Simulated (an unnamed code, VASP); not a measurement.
# One calculation of GaP, two programs

Contents of INCAR:

```
SYSTEM = GaP
PREC     = Accurate       ! precision mode
ENCUT    = 450            ! plane-wave cutoff, eV
EDIFF    = 1E-7           ! SCF threshold, eV
ISMEAR   = 0              ! smearing method
SIGMA    = 0.02           ! smearing width, eV
LREAL    = .FALSE.        ! projectors in reciprocal space
LASPH    = .TRUE.         ! aspherical terms in the spheres
NELM     = 120            ! most SCF steps
ALGO     = Normal         ! electronic algorithm
ISIF     = 2              ! what is computed and relaxed
LWAVE    = .FALSE.        ! write WAVECAR
LCHARG   = .FALSE.        ! write CHGCAR
GGA      = PS             ! functional
IBRION   = 2              ! ionic algorithm
NSW      = 60             ! ionic steps
EDIFFG   = -0.002         ! ionic threshold
GGA_COMPAT= .FALSE.      
NELMIN   = 4
```

Contents of KPOINTS:

```
regular mesh
0
G
  8 8 8
  0 0 0
```

The input POSCAR:

```
GaP
1.0
    0.0145922380      2.7320392767      2.7105803236
    2.7320392767      0.0145922380      2.7105803236
    2.7466315147      2.7466315147      0.0000000000
Ga P
1 1
Direct
    0.0008711146      0.0008711146     -0.0008711146
    0.2491288854      0.2491288854      0.2508711146
```

Input for the unnamed code:

```yaml
crystal:
  lattice:
    - [0.0145922385, 2.7320392777, 2.7105803229]
    - [2.7320392777, 0.0145922385, 2.7105803229]
    - [2.7466315162, 2.7466315162, 0.0]
  atoms:
    - { symbol: Ga, position: [0.0008711145, 0.0008711145, -0.0008711145] }
    - { symbol: P, position: [0.2491288855, 0.2491288855, 0.2508711145] }
basis:
  ecutwfc: 420
kpoints:
  mp_grid: { grid: [8, 8, 8] }
hamiltonian:
  xc: pbesol
  pseudopotentials: { kind: paw, paw: { folder: soft_1 } }
scf:
  occupations: { method: gaussian, width: 0.02 }
output:
  forces: true
  stress: true
  eigenvalues: true
relax:
  adjacent_minimum: "off"
  f_tol: 0.002
  max_steps: 40
```

Change from the starting cell: strained cell.

Alike in both runs: task relaxation of the atoms; functional PBEsol; k mesh 8 × 8 × 8; occupations gaussian, width 0.02 eV; no spin polarisation.

|  | VASP | unnamed code |
| --- | --- | --- |
| version | VASP 6.6.1 | unnamed code |
| potentials or method | VASP PAW PBE potentials, release 64 (Ga_d, P), cutoff 450 eV | scalar-relativistic, plane waves, PAW |
| valence electrons in the cell | 18 | 18 |

|  | VASP | unnamed code | unnamed code less VASP |
| --- | --- | --- | --- |
| gap on the k mesh at the Fermi level, each at its own relaxed structure (eV) | 1.42 | 1.42 | -0.002 |

VASP's potentials were made for PBE, not for PBEsol, and the unnamed code warns of the same on its side. The unnamed code's warnings: stress scf threshold loose.

Run times:

|  | unnamed code | VASP |
| --- | --- | --- |
| wall time | 3.3 s | not given |
| run on | 4 threads | 1 core |
| processor | AMD EPYC 7R43 (Zen 3) | AMD EPYC 7R13 |
| launch command | `dft run input.yaml --threads 4 --pin off --max-ram 10240MiB --backend cpu --events-out ev --progress --plain --runs-dir out` | `mpirun -np 1 vasp_std > vasp.out` |

Each time is that of a single run on a host shared with other jobs, which can slow it. The unnamed code's time covers its whole relaxation, of 3 steps. The unnamed code was a development build.
